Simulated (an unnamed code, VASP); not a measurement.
**PtSe2: VASP beside the unnamed code**

```
CELL_PARAMETERS angstrom
3.60513 0.00000 0.00000
0.00000 3.60513 0.00000
0.00000 0.00000 10.76874
ATOMIC_POSITIONS crystal
Pt 0.50000 0.00000 0.42457
Pt 0.00000 0.50000 0.57543
Se 0.00000 0.00000 0.00000
Se 0.50000 0.50000 0.00000
Se 0.50000 0.00000 0.65633
Se 0.00000 0.50000 0.34367
```

Alike in both runs: functional PBE; k mesh 10 × 10 × 4; occupations gaussian, width 0.1 eV; no spin polarisation.

The unnamed code relaxed the structure, and its values are those at the end. VASP's run is a single point on that final structure, the one shown.

|  | VASP | unnamed code |
| --- | --- | --- |
| version | VASP 6.6.1 | unnamed code |
| potentials or method | VASP PAW PBE potentials, release 64 (Pt, Se) | scalar-relativistic, plane waves, PAW |
| plane-wave cutoff (eV) | 520 | 420 |
| valence electrons in the cell | 44 | 100 |

The unnamed code gave:

* gap on the k mesh at the Fermi level (eV): none
* pressure (GPa): 0.0
* rms of the force components (eV/Å): 0.000

Problem. Which values does VASP return?

Solution. gap on the k mesh at the Fermi level (eV): none; pressure (GPa): 0.0; rms of the force components (eV/Å): 0.005.

A gap of «none» marks a metal or a gap that the smearing closes. VASP's potentials hold 44 valence electrons a cell and the unnamed code's 100, so a difference there can come from the potentials and not from the codes.

Neither program's run includes spin-orbit coupling.

Time and hardware:

- unnamed code: 31 s of wall time on 1 thread (processor not recorded), started by `dft run input.yaml --threads 1 --pin off --max-ram 2560MiB --backend cpu --events-out ev --progress --plain --runs-dir out`.

Each time is that of a single run on a host shared with other jobs, which can slow it. The unnamed code's time covers its whole relaxation, of 2 steps. The unnamed code was a development build.
